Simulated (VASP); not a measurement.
Wanted: the native input for a VASP 6.6.1 run.

```
Task                   : single point
Functional             : r2SCAN
Potentials or basis    : VASP PAW PBE potentials, release 64 (Si, C)
Cutoff                 : 520 eV
k mesh                 : 2 × 2 × 2
Occupations            : fermi-dirac, width 0.05 eV
Spin                   : collinear spin
Starting moments       : [0.0, 0.0, 0.0, 0.0, 0.0, 0.0, 0.0, 0.0, 0.0, 0.0, 0.0, 0.0, 0.0, 0.0, 0.0, 0.0, 1.0] μB
Dipole correction      : no
Further INCAR settings : LREAL = Auto; ALGO = Normal; EDIFF = 1e-07; NBANDS = 52
```

Si16C (a cell with a defect):

```xyz
17
Lattice="0.0000 5.4300 5.4300 5.4300 0.0000 5.4300 5.4300 5.4300 0.0000" Properties=species:S:1:pos:R:3 pbc="T T T"
Si    0.2613    0.3302    0.2164
Si    1.5978    1.3792    1.7966
Si    2.8579    2.4849    0.2979
Si    4.0262    4.3106    1.2908
Si    2.9627   -0.0748    2.7027
Si    3.8848    1.3712    4.2303
Si    4.8803    2.9524    2.9790
Si    7.1941    3.7264    3.8959
Si   -0.1947    2.5894    2.4928
Si    1.0851    4.1996    4.0313
Si    2.7870    5.2364    2.8569
Si    4.0029    6.6190    4.1777
Si    2.3011    2.7402    5.6863
Si    3.8986    4.0569    6.5368
Si    5.6398    5.2718    5.1178
Si    6.8440    6.3945    6.8612
C     6.4442    7.8188    7.9295
```

The input as run:

POSCAR

```
Si16C
1.0
    0.0000000000      5.4300000000      5.4300000000
    5.4300000000      0.0000000000      5.4300000000
    5.4300000000      5.4300000000      0.0000000000
Si C
16 1
Direct
    0.0262707182      0.0135819521      0.0345395948
    0.1453038674      0.1855616943      0.1086924494
   -0.0069152855      0.0617771639      0.4645395948
    0.1450460405      0.0926703499      0.6488029466
   -0.0308287293      0.5285635359      0.0170534070
    0.1580755064      0.6209852670      0.0944475138
    0.0967863720      0.4518324125      0.4469337017
    0.0394290976      0.6780478821      0.6468324125
    0.4859023941     -0.0268232044     -0.0090331492
    0.6579926335      0.0844198895      0.1154143646
    0.4886095764      0.0375230203      0.4757366483
    0.6255801105      0.1437937385      0.5933885820
    0.5640331492      0.4831675875     -0.0593922652
    0.6164917127      0.5873388582      0.1306353591
    0.4373664825      0.5051381215      0.5334990792
    0.5903959484      0.6731767956      0.5872283610
    0.8567311234      0.6035819521      0.5831952118
```

INCAR.step1

```
SYSTEM = Si16C
  ALGO = Normal
  EDIFF = 1E-4
  ENCUT = 520
  GGA = PE
  ISMEAR = -1
  ISPIN = 2
  LASPH = .TRUE.
  LCHARG = .FALSE.
  LREAL = Auto
  LWAVE = .TRUE.
  MAGMOM = 0 0 0 0 0 0 0 0 0 0 0 0 0 0 0 0 1
  NBANDS = 52
  NELM = 150
  PREC = Accurate
  SIGMA = 0.05
```

INCAR.step2

```
SYSTEM = Si16C
  ALGO = Normal
  EDIFF = 1E-7
  ENCUT = 520
  ISIF = 2
  ISMEAR = -1
  ISPIN = 2
  ISTART = 1
  LASPH = .TRUE.
  LCHARG = .TRUE.
  LELF = .TRUE.
  LMIXTAU = .TRUE.
  LORBIT = 11
  LREAL = Auto
  LVHAR = .TRUE.
  LWAVE = .FALSE.
  MAGMOM = 0 0 0 0 0 0 0 0 0 0 0 0 0 0 0 0 1
  METAGGA = R2SCAN
  NBANDS = 52
  NELM = 150
  PREC = Accurate
  SIGMA = 0.05
```

KPOINTS

```
k-points
0
G
  2 2 2
  0 0 0
```

Potentials or basis: VASP PAW PBE potentials, release 64 (Si, C).

The run is started by

```console
$ cat potpaw_PBE.64/Si/POTCAR potpaw_PBE.64/C/POTCAR > POTCAR
$ cp INCAR.step1 INCAR
$ mpirun -np 1 vasp_std > vasp.out
$ cp INCAR.step2 INCAR
$ mpirun -np 1 vasp_std > vasp.out
```

Results of the run:

| Quantity | Value |
| --- | --- |
| Pressure | 1.9 GPa |
| Largest force | 2.679 eV/Å |
| Band gap on the k mesh | zero (filled and empty bands overlap) |
| Net moment | 0.00 μB per cell |
| Valence electrons inside the program's atomic spheres | Si 1.65, 1.78, 1.70, 1.72, 1.77, 1.68, 1.76, 1.60, 1.64, 1.67, 1.71 (each value once); C 2.44 |

Caveat: the k points lie up to 0.50 Å⁻¹ apart; the atoms stand as in a frame of molecular dynamics; the PAW data sets were made with another functional, which shifts forces and pressure a little.

Wall time 64 min on 1 thread of Intel Xeon 8259CL, on a shared host, peak memory 0.8 GiB.
